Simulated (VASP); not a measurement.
Wanted: the native input for a VASP 6.6.1 run.

* Task: single point
* Functional: PBE
* Potentials or basis: VASP PAW PBE potentials, release 64 (Co)
* Cutoff: 520 eV
* k mesh: 12 × 12 × 12
* Occupations: fermi-dirac, width 0.1 eV
* Spin: no spin polarisation
* Dipole correction: no
* Further INCAR settings: ALGO = Normal; EDIFF = 1e-07; NBANDS = 16

The structure of Co lies in POSCAR:

```
Co
1.0
    0.0000000000      2.4950353837      2.4950353837
    2.4950353837      0.0000000000      2.4950353837
    2.4950353837      2.4950353837      0.0000000000
Co
2
Direct
    0.1250000000      0.1250000000      0.1250000000
    0.8750000000      0.8750000000      0.8750000000
```

This cell differs from its parent crystal: volume scaled by 1.04.

The input as run:

INCAR

```
SYSTEM = Co
  PREC = Accurate
  ENCUT = 520
  EDIFF = 1E-7
  ISMEAR = -1
  SIGMA = 0.1
  LREAL = .False.
  LASPH = .True.
  NELM = 60
  ALGO = Normal
  ISIF = 2
  LWAVE = .False.
  LCHARG = .False.
  GGA = PE
  NBANDS = 16
```

KPOINTS

```
Automatic mesh
0
Gamma
  12 12 12
  0 0 0
```

Potentials or basis: VASP PAW PBE potentials, release 64 (Co).

Command:

```sh
$ cat potpaw_PBE.64/Co/POTCAR > POTCAR
$ mpirun -np 1 vasp_std > vasp.out
```

It gave:

The pressure is -5.4 GPa and the band gap on the k mesh is zero (band 9 reaches 6.28 eV, above the bottom of band 10 at 5.59 eV).

Caveat: the run has no spin polarisation.

Wall time 34 s on 1 thread of Intel Xeon 6975P-C (shared host), peak memory 0.17 GiB.
